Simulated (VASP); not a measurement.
Crystal: Pt2F.

```
Pt F
1.0
     0.00000    2.78022    2.78022
     2.78022    0.00000    2.78022
     2.78022    2.78022    0.00000
Pt F
2 1
Cartesian
  1.3901 1.3901 1.3901
  4.1703 4.1703 4.1703
  0.0000 0.0000 0.0000
```

The cell was generated, and may not be a known phase.

```yaml
Program: VASP 6.6.1
Task: relaxation of cell and atoms
Functional: PBE
Potentials_or_basis: VASP PAW PBE potentials, release 64 (Pt, F)
Cutoff: 600 eV
k_mesh: 6 × 6 × 6
Occupations: gaussian, width 0.1 eV
Spin: no spin polarisation
```

At the start: pressure 12.4 GPa; volume 14.33 Å³/atom.

Problem. Where does the relaxation end?

Solution. Over 3 steps the energy falls by 40.2 meV/atom and the volume is 15.47 Å³/atom (+8.0 %); space group Fm-3m (No. 225, to 0.1 Å) before and after.

The path:
| step | energy change (eV) | largest force (eV/Å) | pressure (GPa) | volume (Å³) |
| --- | --- | --- | --- | --- |
| 1 | 0.0000 | 0.0000 | 12.39 | 42.98 |
| 2 | -0.0063 | 0.0000 | -8.64 | 50.25 |
| 3 | -0.1206 | 0.0000 | -0.13 | 46.41 |

Final structure:
```
CELL_PARAMETERS angstrom
0.00000 2.85221 2.85221
2.85221 0.00000 2.85221
2.85221 2.85221 0.00000
ATOMIC_POSITIONS crystal
Pt 0.25000 0.25000 0.25000
Pt 0.75000 0.75000 0.75000
F 0.00000 0.00000 0.00000
```

Time and hardware: the PBE cell relaxation behind this (3 atoms in its input) took 77 s on one MPI rank of Intel Xeon 8481C. Command: `mpirun -np 1 vasp_std > vasp.out`. The host was shared with other jobs, which can slow a run.
